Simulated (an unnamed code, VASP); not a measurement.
## One calculation of SnTe, two programs

File INCAR:

```
SYSTEM = SnTe
PREC = Accurate
ENCUT = 520
EDIFF = 1E-6
ISMEAR = 0
SIGMA = 0.03
LREAL = .False.
LASPH = .True.
NELM = 60
ALGO = Normal
ISIF = 2
LWAVE = .False.
LCHARG = .False.
GGA = PE
NBANDS = 17
```

File KPOINTS:

```
Automatic mesh
0
Gamma
  10 10 10
  0 0 0
```

POSCAR

```
SnTe
1.0
    0.0000000000      3.2863243794      3.2863243794
    3.2863243794      0.0000000000      3.2863243794
    3.2863243794      3.2863243794      0.0000000000
Sn Te
1 1
Direct
    0.0057389344     -0.0057389344     -0.0057389344
    0.4946609020      0.5053390980      0.5053390980
```

Input for the unnamed code:

```yaml
crystal:
  lattice:
    - [0.0, 3.2863243794, 3.2863243794]
    - [3.2863243794, 0.0, 3.2863243794]
    - [3.2863243794, 3.2863243794, 0.0]
  atoms:
    - { symbol: Sn, position: [0.0057389344, -0.0057389344, -0.0057389344] }
    - { symbol: Te, position: [0.494660902, 0.505339098, 0.505339098] }
basis:
  ecutwfc: 420
kpoints:
  mp_grid: { grid: [10, 10, 10] }
hamiltonian:
  xc: pbe
scf:
  occupations: { method: gaussian, width: 0.03 }
output:
  forces: true
  stress: true
  eigenvalues: true
```

Change from the starting cell: mode 1 frozen in at -0.037 Å, equal normal strain along x, y and z +0.0250.

Alike in both runs: task single point; functional PBE; k mesh 10 × 10 × 10; occupations gaussian, width 0.03 eV; no spin polarisation.

|  | VASP | unnamed code |
| --- | --- | --- |
| version | VASP 6.6.1 | unnamed code |
| potentials or method | VASP PAW PBE potentials, release 64 (Sn_d, Te) | scalar-relativistic, plane waves, PAW |
| plane-wave cutoff (eV) | 520 | 420 |
| valence electrons in the cell | 20 | 30 |

|  | VASP | unnamed code | unnamed code less VASP |
| --- | --- | --- | --- |
| gap on the k mesh at the Fermi level (eV) | 0.30 | 0.30 | -0.001 |
| least direct gap on the mesh (eV) | 0.30 | 0.30 | -0.001 |
| pressure (GPa) | -2.6 | -2.5 | +0.05 |
| traceless stress, the component that is largest in VASP (GPa) | 0.06 | 0.06 | -0.001 |
| rms of the force components (eV/Å) | 0.032 | 0.033 | +0.0009 |

Atom by atom the forces differ by 0.001 eV/Å (rms over components). VASP's potentials hold 20 valence electrons a cell and the unnamed code's 30, so a difference there can come from the potentials and not from the codes.

Spin-orbit coupling is off throughout.

Run times:

|  | unnamed code | VASP |
| --- | --- | --- |
| wall time | 16 s | not given |
| run on | 1 thread | 1 core |
| processor | Arm Neoverse V1 | Intel Xeon 8259CL |
| launch command | `dft run input.yaml --threads 1 --pin off --max-ram 2048MiB --backend cpu --events-out ev --progress --plain --runs-dir out` | `mpirun -np 1 vasp_std > vasp.out` |

Each time is that of a single run on a shared host, so it is rough. A run may also have computed things that aren't shown. The unnamed code was a development build.
